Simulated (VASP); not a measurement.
# Ge (P6_3/mmc) in VASP: a series of runs

The runs below take Ge through single point, relaxation of cell and atoms, with PBE.

Program: VASP 6.6.1. These are calculated values, not measurements. Logs are shortened: lines on timing, memory, paths and dates and some standing lists are left out, and cuts for length are marked.

**1. The cell of the first run**

The structure is hexagonal, space group P6_3/mmc (No. 194). The conventional cell has a = 3.800 Å, b = 3.800 Å, c = 6.298 Å, α = 90.00°, β = 90.00°, γ = 120.00°. Within 3.1 Å of Ge (site symmetry 3m) lie 4 Ge at 2.34 to 2.35 Å.

This isn't the form of Ge at room conditions, which is diamond.

**2. Single point, PBE**

INCAR

```
PREC = Accurate
ENCUT = 500
EDIFF = 1E-6
ISMEAR = 1
SIGMA = 0.15
LREAL = False
LASPH = True
NELM = 120
ALGO = Normal
ISIF = 2
LWAVE = False
LCHARG = False
GGA = PE
NBANDS = 36
GGA_COMPAT = False
```

KPOINTS

```
Automatic mesh
0
Gamma
  12 12 8
```

POSCAR

```
Ge
1.0
    3.7998057757      0.0000000000      0.0000000000
   -1.8999028879      3.2907283312      0.0000000000
    0.0000000000      0.0000000000      6.2982861689
Ge
4
Direct
    0.6666666667      0.3333333333      0.0637472031
    0.3333333333      0.6666666667      0.5637472031
    0.6666666667      0.3333333333      0.4362527969
    0.3333333333      0.6666666667      0.9362527969
```

Potentials or basis: VASP PAW PBE potentials, release 64 (Ge_d).

On the command line:

```console
$ cat potpaw_PBE.64/Ge_d/POTCAR > POTCAR
$ mpirun -np 1 vasp_std > vasp.out
```

OUTCAR:

```text
PREC = Accurate
   ENCUT = 500
   EDIFF = 1E-6
   ISMEAR = 1
   LREAL = False
   LASPH = True
   NELM = 120
   ISIF = 2
   GGA = PE

 ion  position               nearest neighbor table
   1  0.667  0.333  0.064-   4 2.34   4 2.34   4 2.34   3 2.35
   2  0.333  0.667  0.564-   3 2.34   3 2.34   3 2.34   4 2.35
   3  0.667  0.333  0.436-   2 2.34   2 2.34   2 2.34   1 2.35
   4  0.333  0.667  0.936-   1 2.34   1 2.34   1 2.34   2 2.35

  LATTYP: Found a hexagonal cell.
 ALAT       =     3.7998057757
 C/A-ratio  =     1.6575284477

  Lattice vectors:

 A1 = (   3.7998057757,   0.0000000000,   0.0000000000)
 A2 = (  -1.8999028879,   3.2907283312,   0.0000000000)
 A3 = (   0.0000000000,   0.0000000000,   6.2982861689)

Analysis of symmetry for initial positions (statically):
=====================================================================
 Subroutine PRICEL returns:
 Original cell was already a primitive cell.

 Routine SETGRP: Setting up the symmetry group for a
 hexagonal supercell.

 Subroutine GETGRP returns: Found 24 space group operations
 (whereof 12 operations were pure point group operations)
 out of a pool of 24 trial point group operations.

The static configuration has the point symmetry D_3d.
 The point group associated with its full space group is D_6h.

Analysis of symmetry for dynamics (positions and initial velocities):
=====================================================================
 Subroutine PRICEL returns:
 Original cell was already a primitive cell.

 Routine SETGRP: Setting up the symmetry group for a
 hexagonal supercell.

 Subroutine GETGRP returns: Found 24 space group operations
 (whereof 12 operations were pure point group operations)
 out of a pool of 24 trial point group operations.

The dynamic configuration has the point symmetry D_3d.
 The point group associated with its full space group is D_6h.

 Subroutine INISYM returns: Found 24 space group operations
 (whereof 12 operations are pure point group operations),
 and found     1 'primitive' translations

----------------------------------------------------------------------------------------

                                     Primitive cell

  volume of cell :      78.7546

  direct lattice vectors                    reciprocal lattice vectors
     3.799805776  0.000000000  0.000000000     0.263171346  0.151942047  0.000000000
    -1.899902888  3.290728331  0.000000000     0.000000000  0.303884095  0.000000000
     0.000000000  0.000000000  6.298286169     0.000000000  0.000000000  0.158773351

  length of vectors
     3.799805776  3.799805776  6.298286169     0.303884095  0.303884095  0.158773351

  position of ions in fractional coordinates (direct lattice)
     0.666666667  0.333333333  0.063747203
     0.333333333  0.666666667  0.563747203
     0.666666667  0.333333333  0.436252797
     0.333333333  0.666666667  0.936252797

  ion indices of the primitive-cell ions
   primitive index   ion index
                 1           1
                 2           2
                 3           3
                 4           4

----------------------------------------------------------------------------------------

 KPOINTS: Automatic mesh

Automatic generation of k-mesh.
 Grid dimensions read from file:
 generate k-points for:   12   12    8

 Generating k-lattice:

  Cartesian coordinates                     Fractional coordinates (reciprocal lattice)
     0.021930945  0.012661837  0.000000000     0.083333333  0.000000000  0.000000000
     0.000000000  0.025323675  0.000000000     0.000000000  0.083333333  0.000000000
     0.000000000  0.000000000  0.019846669     0.000000000  0.000000000  0.125000000

  Length of vectors
     0.025323675  0.025323675  0.019846669

  Shift w.r.t. Gamma in fractional coordinates (k-lattice)
     0.000000000  0.000000000  0.000000000

 Subroutine IBZKPT returns following result:
 ===========================================

 Found     95 irreducible k-points:

 Following reciprocal coordinates:
            Coordinates               Weight
  0.000000  0.000000  0.000000      1.000000
  0.083333 -0.000000  0.000000      6.000000
  0.166667  0.000000  0.000000      6.000000
  0.250000  0.000000  0.000000      6.000000
  0.333333  0.000000  0.000000      6.000000
  0.416667  0.000000  0.000000      6.000000
[... 16 lines left out ...]
  0.250000  0.000000  0.125000     12.000000
  0.333333  0.000000  0.125000     12.000000
 [... further k-points ...]
   k-points           NKPTS =     95   k-points in BZ     NKDIM =     95   number of bands    NBANDS=     36
   number of dos      NEDOS =    301   number of ions     NIONS =      4
   total plane-waves  NPLWV =  37632
   dimension x,y,z NGX =    28 NGY =   28 NGZ =   48
   dimension x,y,z NGXF=    56 NGYF=   56 NGZF=   96
   ions per type =               4
   NGX,Y,Z   is equivalent  to a cutoff of  12.25, 12.25, 12.67 a.u.
   NGXF,Y,Z  is equivalent  to a cutoff of  24.50, 24.50, 25.34 a.u.
 SYSTEM =  unknown system
   PREC   = accura    normal or accurate (medium, high low for compatibility)
   ISTART =      0    job   : 0-new  1-cont  2-samecut
   ICHARG =      2    charge: 1-file 2-atom 10-const
   ISPIN  =      1    spin polarized calculation?
   LNONCOLLINEAR =      F non collinear calculations
   LSORBIT =      F    spin-orbit coupling
   LASPH  =      T    aspherical Exc in radial PAW
   ENCUT  =  500.0 eV  36.75 Ry    6.06 a.u.   6.93  6.93 11.48*2*pi/ulx,y,z
   NELM   =    120;   NELMIN=  2; NELMDL= -5     # of ELM steps
   EDIFF  = 0.1E-05   stopping-criterion for ELM
   LREAL  =      F    real-space projection
   EDIFFG = 0.1E-04   stopping-criterion for IOM
   NSW    =      0    number of steps for IOM
   IBRION =     -1    ionic relax: 0-MD 1-quasi-New 2-CG
   NFREE  =      0    steps in history (QN), initial steepest desc. (CG)
   ISIF   =      2    stress and relaxation
   ISYM   =      2    0-nonsym 1-usesym 2-fastsym
   POTIM  = 0.5000    time-step for ionic-motion
   TEBEG  =    0.0;   TEEND  =   0.0 temperature during run
   PSTRESS=    0.0 pullay stress
   NELECT =      56.0000    total number of electrons
   NUPDOWN=      -1.0000    fix difference up-down
   EMIN   =  10.00;   EMAX   =-10.00  energy-range for DOS
   EFERMI =   0.00;   METHOD = LEGACY
   ISMEAR =     1;   SIGMA  =   0.15  broadening in eV -4-tet -1-fermi 0-gaus
   EFERMI_NEDOS =   21; number of points for ismear=-14 and -15
   IALGO  =     38    algorithm
   IMIX   =      4    mixing-type and parameters
     AMIX     =   0.40;   BMIX     =  1.00
     AMIX_MAG =   1.60;   BMIX_MAG =  1.00
  volume/ion in A,a.u.               =      19.69       132.87
  Fermi-wavevector in a.u.,A,eV,Ry     =   1.461209  2.761284 29.050217  2.135131
  Thomas-Fermi vector in A             =   2.577567
   LORBIT       =      0    0 simple, 1 ext, 2 COOP (PROOUT), +10 PAW based schemes
   GGA     = PE    functional components
   LHFCALC =     F    Hartree Fock is set to
   AEXX    =    0.0000 exact exchange contribution
   IVDW    =     0    specifies the selected vdW correction
   LEPSILON=     F    determine dielectric tensor
   LRPA    =     F    only Hartree local field effects (RPA)
 non-spin polarized calculation
 Methfessel and Paxton  Order N= 1 SIGMA  =   0.15
  energy-cutoff  :      500.00
  volume of cell :       78.75
 maximum number of plane-waves:      2021
 NGX is ok and might be reduce to    28

 number of electron      56.0000049 magnetization

 Free energy of the ion-electron system (eV)
  ---------------------------------------------------
  ext. energy  EPLUGINS =         0.00000000
  ---------------------------------------------------
  free energy    TOTEN  =       -17.22394578 eV

  energy without entropy =      -17.22481923  energy(sigma->0) =      -17.22423693

 E-fermi :   6.8002     XC(G=0): -10.6036

 val. band max:        6.7184154344   @ k =   0.0000   0.0000   0.0000
 cond. band min:       6.8733351822   @ k =   0.4167   0.0000   0.3750
 fundamental gap:      0.1549197478
 Fermi energy:         6.8002496956

 k-point     1 :       0.0000    0.0000    0.0000
  band No.  band energies     occupation
      1     -18.6703      2.00000
      2     -18.6703      2.00000
      3     -18.6135      2.00000
      4     -18.6116      2.00000
      5     -18.6116      2.00000
      6     -18.6033      2.00000
[... 28 lines left out ...]
     35      11.3846      0.00000
     36      12.9037      0.00000

 k-point     2 :       0.0833   -0.0000    0.0000
  band No.  band energies     occupation
      1     -18.6774      2.00000
      2     -18.6723      2.00000
      3     -18.6211      2.00000
      4     -18.6152      2.00000
      5     -18.6118      2.00000
      6     -18.5943      2.00000
[... 28 lines left out ...]
     35      11.7543      0.00000
     36      13.1138      0.00000

 k-point     3 :       0.1667    0.0000    0.0000
  band No.  band energies     occupation
      1     -18.6892      2.00000
      2     -18.6762      2.00000
      3     -18.6345      2.00000
      4     -18.6228      2.00000
      5     -18.6105      2.00000
      6     -18.5798      2.00000
[... 28 lines left out ...]
     35      12.3588      0.00000
     36      12.7058      0.00000

 k-point     4 :       0.2500    0.0000    0.0000
  band No.  band energies     occupation
      1     -18.6967      2.00000
      2     -18.6793      2.00000
      3     -18.6480      2.00000
      4     -18.6302      2.00000
      5     -18.6052      2.00000
      6     -18.5688      2.00000
[... 28 lines left out ...]
     35      13.7149      0.00000
     36      13.9943      0.00000

 k-point     5 :       0.3333    0.0000    0.0000
  band No.  band energies     occupation
      1     -18.6979      2.00000
      2     -18.6805      2.00000
      3     -18.6607      2.00000
      4     -18.6356      2.00000
      5     -18.5947      2.00000
      6     -18.5620      2.00000
[... 655 lines left out ...]
 k-point    22 :       0.1667    0.0000    0.1250
  band No.  band energies     occupation
      1     -18.6869      2.00000
      2     -18.6747      2.00000
      3     -18.6327      2.00000
      4     -18.6259      2.00000
      5     -18.6143      2.00000
      6     -18.5804      2.00000
[... 28 lines left out ...]
     35      12.5572      0.00000
     36      12.5662      0.00000

 k-point    23 :       0.2500    0.0000    0.1250
  band No.  band energies     occupation
      1     -18.6940      2.00000
      2     -18.6778      2.00000
      3     -18.6458      2.00000
      4     -18.6328      2.00000
      5     -18.6087      2.00000
      6     -18.5693      2.00000
[... 28 lines left out ...]
     35      13.6187      0.00000
     36      13.8102      0.00000

 k-point    24 :       0.3333    0.0000    0.1250
  band No.  band energies     occupation
      1     -18.6950      2.00000
      2     -18.6790      2.00000
      3     -18.6581      2.00000
      4     -18.6378      2.00000
      5     -18.5980      2.00000
      6     -18.5622      2.00000
[... 28 lines left out ...]
     35      14.2351      0.00000
     36      14.5212      0.00000

 [... further k-points ...]
[... 5 lines left out ...]
  --------------------------------------------------------------------------------------
  -------------------------------------------------------------------------------------
  Total        8.7297511      8.7297511      8.7724281     -0.0000000     -0.0000000      0.0000000
  in kB      177.5974087    177.5974087    178.4656262     -0.0000000     -0.0000000      0.0000000
  external PRESSURE =     177.8868146 kB  Pullay stress =       0.0000000 kB

 VOLUME and BASIS-vectors are now :
 -----------------------------------------------------------------------------
  energy-cutoff  :      500.00
  volume of cell :       78.75
      direct lattice vectors                 reciprocal lattice vectors
     3.799805776  0.000000000  0.000000000     0.263171346  0.151942047  0.000000000
    -1.899902888  3.290728331  0.000000000     0.000000000  0.303884095  0.000000000
     0.000000000  0.000000000  6.298286169     0.000000000  0.000000000  0.158773351

 POSITION                                       TOTAL-FORCE (eV/Angst)
 -----------------------------------------------------------------------------------
      1.89990      1.09691      0.40150         0.000000     -0.000000     -0.020317
     -0.00000      2.19382      3.55064        -0.000000      0.000000     -0.020317
      1.89990      1.09691      2.74764         0.000000      0.000000      0.020317
     -0.00000      2.19382      5.89679        -0.000000      0.000000      0.020317
 -----------------------------------------------------------------------------------
    total drift:                               -0.000000      0.000000      0.000000

  FREE ENERGIE OF THE ION-ELECTRON SYSTEM (eV)
  ---------------------------------------------------
  free  energy   TOTEN  =       -17.2239457816 eV

  energy  without entropy=      -17.2248192308  energy(sigma->0) =      -17.22423693
```

Wall time 3.8 min (1 thread of Oxide Virtual Turin-like, shared host); peak memory 0.27 GiB.

What came out:

```
Free energy            : -17.2239 eV
Pressure               : 17.8 GPa
Largest force          : 0.020 eV/Å
Band gap on the k mesh : 0.15 eV (least direct gap 0.22 eV)
```

Forces in eV/Å, atoms in the order of the input:
```
Ge   0.000  0.000 -0.020
Ge   0.000  0.000 -0.020
Ge   0.000  0.000  0.020
Ge   0.000  0.000  0.020
```

Caveat: the cell stands under pressure.

**3. Relaxation of cell and atoms, PBE**

This run uses another cell than the first one, of 23.86 Å³/atom.

INCAR

```
PREC = Accurate ; ENCUT = 500
EDIFF = 1E-7 ; ISMEAR = -1
SIGMA = 0.15 ; LREAL = F
LASPH = T ; NELM = 120
ALGO = Normal ; ISIF = 3
LWAVE = F ; LCHARG = F
GGA = PE ; IBRION = 2
NSW = 80 ; EDIFFG = -0.001
GGA_COMPAT = F ; NELMIN = 4
```

KPOINTS

```
regular mesh
0
Gamma
  12 12 6
```

POSCAR

```
Ge
1.0
    4.0581567079      0.0000000000      0.0000000000
   -2.0290783540      3.5144668016      0.0000000000
    0.0000000000      0.0000000000      6.6925281933
Ge
4
Direct
    0.6666666667      0.3333333333      0.0627911807
    0.3333333333      0.6666666667      0.5627911807
    0.6666666667      0.3333333333      0.4372088193
    0.3333333333      0.6666666667      0.9372088193
```

Potentials or basis: VASP PAW PBE potentials, release 64 (Ge_d).

On the command line:

```console
$ cat potpaw_PBE.64/Ge_d/POTCAR > POTCAR
$ mpirun -np 1 vasp_std > vasp.out
```

Run time: 22 min. Hardware: 1 thread of Oxide Virtual Turin-like, shared host; peak memory 0.28 GiB.

It converged, with:

- Free energy: -18.0092 eV
- Relaxed volume: 23.83 Å³/atom
- Relaxed cell: a = 4.056 Å, b = 4.056 Å, c = 6.693 Å, α = 90.00°, β = 90.00°, γ = 120.00°
- Space group after relaxing (to 0.1 Å): P6_3/mmc (No. 194)
- Energy gained by relaxing: 0.0 meV/atom
- Ionic steps: 9
- Pressure after relaxing: 0.0 GPa
- Band gap on the k mesh: zero (bands 28 and 29 overlap by 0.01 eV)

Final structure:
```yaml
crystal:
  lattice:
    - [4.05557, 0.00000, 0.00000]
    - [-2.02778, 3.51222, 0.00000]
    - [0.00000, 0.00000, 6.69332]
  atoms:
    - { symbol: Ge, position: [0.66667, 0.33333, 0.06293] }
    - { symbol: Ge, position: [0.33333, 0.66667, 0.56293] }
    - { symbol: Ge, position: [0.66667, 0.33333, 0.43707] }
    - { symbol: Ge, position: [0.33333, 0.66667, 0.93707] }
```

Levels at points of the mesh, in eV from the Fermi level:
```csv
k point,band 24,band 25,band 26,band 27,band 28,band 29,band 30,band 31,band 32,band 33
"(0.00, 0.00, 0.00)",-1.43,-1.43,-0.42,-0.21,-0.17,0.09,0.09,2.24,2.24,2.70
"(0.50, 0.00, 0.00)",-6.67,-4.38,-2.94,-2.67,-1.40,0.56,1.50,3.54,3.67,4.21
"(0.00, 0.00, 0.50)",-4.78,-0.84,-0.84,-0.84,-0.84,0.53,0.53,3.31,3.31,3.31
"(0.50, 0.00, 0.50)",-7.72,-2.46,-2.46,-2.31,-2.31,0.48,0.48,2.14,2.14,5.95
```

Caveat: semilocal functionals underestimate gaps, and a narrow one can read as zero.

The gap in the log of VASP goes by the Fermi energy; the results here count the filled bands.